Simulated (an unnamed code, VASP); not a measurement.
**One calculation of MgSe, two programs**

The input INCAR:

```
SYSTEM = MgSe
PREC     = Accurate       ! precision mode
ENCUT    = 600            ! plane-wave cutoff, eV
EDIFF    = 1E-6           ! SCF threshold, eV
ISMEAR   = -1             ! smearing method
SIGMA    = 0.01           ! smearing width, eV
LREAL    = .FALSE.        ! projectors in reciprocal space
LASPH    = .TRUE.         ! aspherical terms in the spheres
NELM     = 120            ! most SCF steps
ALGO     = Normal         ! electronic algorithm
ISIF     = 2              ! what is computed and relaxed
LWAVE    = .FALSE.        ! write WAVECAR
LCHARG   = .FALSE.        ! write CHGCAR
GGA      = PS             ! functional
NBANDS   = 16             ! bands
GGA_COMPAT= .FALSE.
```

Contents of KPOINTS:

```
regular mesh
0
G
  7 7 4
  0 0 0
```

File POSCAR:

```
MgSe
1.0
    4.3042621002      0.0000000000      0.0000000000
   -2.1521310501      3.7276003233      0.0000000000
    0.0000000000      0.0000000000      6.9504129063
Mg Se
2 2
Direct
    0.6666666667      0.3333333333      0.4983122400
    0.3333333333      0.6666666667      0.9983122400
    0.6666666667      0.3333333333      0.8766877600
    0.3333333333      0.6666666667      0.3766877600
```

Input for the unnamed code:

```yaml
crystal:
  lattice:
    - [4.3042621002, 0.0, 0.0]
    - [-2.1521310501, 3.7276003233, 0.0]
    - [0.0, 0.0, 6.9504129063]
  atoms:
    - { symbol: Mg, position: [0.6666666667, 0.3333333333, 0.49831224] }
    - { symbol: Mg, position: [0.3333333333, 0.6666666667, 0.99831224] }
    - { symbol: Se, position: [0.6666666667, 0.3333333333, 0.87668776] }
    - { symbol: Se, position: [0.3333333333, 0.6666666667, 0.37668776] }
kpoints:
  mp_grid: { grid: [7, 7, 4] }
  band_path:
    path:
      - [0.0, 0.0, 0.0]
      - [0.5, 0.0, 0.0]
      - [0.3333333333, 0.3333333333, 0.0]
      - [0.0, 0.0, 0.0]
      - [0.0, 0.0, 0.5]
      - [0.5, 0.0, 0.5]
      - [0.3333333333, 0.3333333333, 0.5]
      - [0.0, 0.0, 0.5]
      - [0.5, 0.0, 0.5]
    npoints: 5
scf:
  occupations: { method: fermi_dirac, width: 0.01 }
hamiltonian:
  xc: pbesol
  pseudopotentials: { kind: all_electron, lapw: { basis_error: 0.0005 } }
output:
  forces: true
  stress: true
  eigenvalues: true
```

Change from the starting cell: volume scaled by 1.06.

Alike in both runs: task single point; functional PBEsol; k mesh 7 × 7 × 4; occupations fermi-dirac, width 0.01 eV; no spin polarisation.

```csv
,VASP,unnamed code
version,VASP 6.6.1,unnamed code
potentials or method,"VASP PAW PBE potentials, release 64 (Mg, Se), cutoff 600 eV","all-electron LAPW, scalar-relativistic"
```

|  | VASP | unnamed code | unnamed code less VASP |
| --- | --- | --- | --- |
| gap on the k mesh at the Fermi level (eV) | 2.28 | 2.28 | -0.001 |
| pressure (GPa) | -2.7 | -2.7 | +0.01 |
| rms of the force components (eV/Å) | 0.004 | 0.004 | +0.0001 |

VASP's potentials were made for PBE, not for PBEsol. Atom by atom the forces differ by 0.000 eV/Å (rms over components). The unnamed code ran all-electron here, and VASP with PAW potentials.

Run times:

- unnamed code: 59 s of wall time on 1 thread of an Arm Neoverse V1, started by `dft run input.yaml --threads 1 --pin off --max-ram 6144MiB --backend cpu --events-out ev --progress --plain --runs-dir out`.

Each run was timed once on a shared host, so it is rough. A run may also have computed things that aren't shown. The unnamed code was a development build. These times show the scale of the cost.
